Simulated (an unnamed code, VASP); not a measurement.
AlSi4NO8: VASP beside the unnamed code

```
Si O Al N
1.0
     5.38320    0.59722   -0.07157
     0.64697    6.68224   -1.46007
    -0.12168   -1.46781    7.29193
Si O Al N
4 8 1 1
Direct
  0.26094 0.53023 0.37850
  0.57783 0.43562 0.02438
  0.15122 0.20139 0.01060
  0.42921 0.72915 0.78831
  0.21132 0.93839 0.91250
  0.55955 0.61818 0.93424
  0.01728 0.71764 0.38277
  0.35681 0.29452 0.92759
  0.18485 0.29218 0.25038
  0.86168 0.28489 0.96301
  0.63759 0.80414 0.69359
  0.30670 0.54925 0.60474
  0.72834 0.70596 0.45250
  0.52563 0.55460 0.27636
```

Alike in both runs: task single point; functional PBE; k mesh 4 × 3 × 3; occupations gaussian, width 0.02 eV; no spin polarisation.

```csv
,VASP,unnamed code
version,VASP 6.6.1,unnamed code
potentials or method,"VASP PAW PBE potentials, release 64 (Si, O, Al, N)","scalar-relativistic, plane waves, PAW"
plane-wave cutoff (eV),520,420
valence electrons in the cell,72,72
```

The unnamed code gave:

| Quantity | Value |
| --- | --- |
| gap on the k mesh at the Fermi level (eV) | 4.46 |
| least direct gap on the mesh (eV) | 4.60 |
| rms of the force components (eV/Å) | 0.005 |

Question: What did VASP give for the same quantities?

Answer: gap on the k mesh at the Fermi level (eV): 4.46; least direct gap on the mesh (eV): 4.60; rms of the force components (eV/Å): 0.019.

Atom by atom the forces differ by 0.021 eV/Å (rms over components). The functional is the same, so the differences come from potentials, cutoffs and numerics. The unnamed code's warnings: xc potential rough in thin density.

Run times:

|  | VASP | unnamed code |
| --- | --- | --- |
| wall time | not given | 13 s |
| run on | 1 core | 2 threads |
| processor | Intel Xeon Platinum 8259CL (Skylake/Cascade Lake) | Arm Neoverse V2 |
| launch command | `mpirun -np 1 vasp_std > vasp.out` | `dft run input.yaml --threads 2 --pin off --max-ram 5120MiB --backend cpu --events-out ev --progress --plain --runs-dir out` |

Each run was timed once on a host shared with other jobs, which can slow it. A time includes anything else that the run computed. The unnamed code was a development build. These times show the scale of the cost.
